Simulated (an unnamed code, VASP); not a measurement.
CsCdCl3 in VASP and in the unnamed code

Contents of INCAR:

```
  ALGO = Normal
  EDIFF = 1E-7
  ENCUT = 520
  ISIF = 2
  ISMEAR = 0
  LASPH = True
  LCHARG = True
  LELF = True
  LREAL = False
  LVHAR = True
  LWAVE = False
  NBANDS = 29
  NELM = 60
  PREC = Accurate
  SIGMA = 0.02
```

File KPOINTS:

```
k-points
0
Gamma
  6 6 6
```

File POSCAR:

```
CsCdCl3
1.0
    5.1121726469      0.0000000000      0.0000000000
    0.0000000000      5.1121726469      0.0000000000
    0.0000000000      0.0000000000      5.3166595528
Cs Cd Cl
1 1 3
Direct
    0.0000000000      0.0000000000      0.0000000000
    0.5000000000      0.5000000000      0.5000000000
    0.0000000000      0.5000000000      0.5000000000
    0.5000000000      0.0000000000      0.5000000000
    0.5000000000      0.5000000000      0.0000000000
```

Input for the unnamed code:

```yaml
crystal:
  lattice:
    - [5.1121726469, 0.0, 0.0]
    - [0.0, 5.1121726469, 0.0]
    - [0.0, 0.0, 5.3166595528]
  atoms:
    - { symbol: Cs, position: [0.0, 0.0, 0.0] }
    - { symbol: Cd, position: [0.5, 0.5, 0.5] }
    - { symbol: Cl, position: [0.0, 0.5, 0.5] }
    - { symbol: Cl, position: [0.5, 0.0, 0.5] }
    - { symbol: Cl, position: [0.5, 0.5, 0.0] }
basis:
  ecutwfc: 420
kpoints:
  mp_grid: { grid: [6, 6, 6] }
  band_path: { path: [VBM, CBM], npoints: 2 }
hamiltonian:
  xc: lda
scf:
  occupations: { method: gaussian, width: 0.02 }
output:
  forces: true
  stress: true
  eigenvalues: true
checkpoint:
  read: start.run
  write: ck
  compress: false
  write_wavefunctions: false
  write_every: 100000
```

Alike in both runs: task single point; functional LDA; k mesh 6 × 6 × 6; occupations gaussian, width 0.02 eV; no spin polarisation.

```csv
,VASP,unnamed code
version,VASP 6.6.1,unnamed code
potentials or method,"VASP PAW LDA potentials, release 64 (Cs_sv, Cd, Cl)","scalar-relativistic, plane waves, PAW"
plane-wave cutoff (eV),520,420
valence electrons in the cell,42,50
```

|  | VASP | unnamed code | unnamed code less VASP |
| --- | --- | --- | --- |
| gap on the k mesh at the Fermi level (eV) | 1.48 | 1.45 | -0.028 |
| least direct gap on the mesh (eV) | 2.17 | 2.15 | -0.022 |
| pressure (GPa) | -1.2 | -1.4 | -0.23 |
| traceless stress, the component that is largest in VASP (GPa) | -1.13 | -1.08 | +0.057 |

LDA's correlation is that of Perdew and Zunger in VASP and of Perdew and Wang (1992) in the unnamed code. VASP's potentials hold 42 valence electrons a cell and the unnamed code's 50, so a difference there can come from the potentials and not from the codes.

Spin-orbit coupling is off throughout.

Run times:

|  | VASP | unnamed code |
| --- | --- | --- |
| wall time | not given | 18 s |
| run on | 1 core | 1 thread |
| processor | Intel Xeon Platinum 8488C (Sapphire Rapids) | Arm Neoverse V2 |
| launch command | `mpirun -np 1 vasp_std > vasp.out` | `dft run input.yaml --threads 1 --pin off --max-ram 2560MiB --backend cpu --events-out ev --progress --plain --runs-dir out` |

Each run was timed once on a shared host, so it is rough. A run may also have computed things that aren't shown. The unnamed code was a development build. These times show the scale of the cost.
